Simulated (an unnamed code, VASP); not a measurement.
# One calculation of TaH, two programs

```xyz
8
Lattice="4.9240 0.0000 0.0000 0.0000 3.4083 0.0000 0.0000 0.0000 4.9234" Properties=species:S:1:pos:R:3 pbc="T T T"
Ta    3.6638    0.8521    2.4412
Ta    1.2602    2.5563    2.4822
Ta    3.7222    2.5563    4.9029
Ta    1.2018    0.8521    0.0205
H     3.0351    0.8521    4.2843
H     1.8889    2.5563    0.6391
H     4.3509    2.5563    1.8226
H     0.5731    0.8521    3.1008
```

Change from the starting cell: species swapped into the HoNi type (Pnma, No. 62).

Alike in both runs: functional PBE; k mesh 6 × 10 × 6; occupations gaussian, width 0.1 eV; no spin polarisation.

The unnamed code relaxed the structure, and its values are those at the end. VASP's run is a single point on that final structure, the one shown.

|  | VASP | unnamed code |
| --- | --- | --- |
| version | VASP 6.6.1 | unnamed code |
| potentials or method | VASP PAW PBE potentials, release 64 (Ta_pv, H) | scalar-relativistic, plane waves, PAW |
| plane-wave cutoff (eV) | 520 | 420 |
| valence electrons in the cell | 48 | 56 |

|  | VASP | unnamed code | unnamed code less VASP |
| --- | --- | --- | --- |
| gap on the k mesh at the Fermi level (eV) | none | none | - |
| pressure (GPa) | 0.1 | 0.0 | -0.15 |
| rms of the force components (eV/Å) | 0.008 | 0.003 | -0.0055 |

A gap of «none» marks a metal or a gap that the smearing closes. VASP's potentials hold 48 valence electrons a cell and the unnamed code's 56, so a difference there can come from the potentials and not from the codes.

Neither program's run includes spin-orbit coupling.

How long it took:

- unnamed code: 78 s of wall time on 1 thread of an AMD EPYC 7R43 (Zen 3), started by `dft run input.yaml --threads 1 --pin off --max-ram 2560MiB --backend cpu --events-out ev --progress --plain --runs-dir out`.

Each time is that of a single run on a shared host, so it is rough. The unnamed code's time covers its whole relaxation, of 6 steps. The unnamed code was a development build.
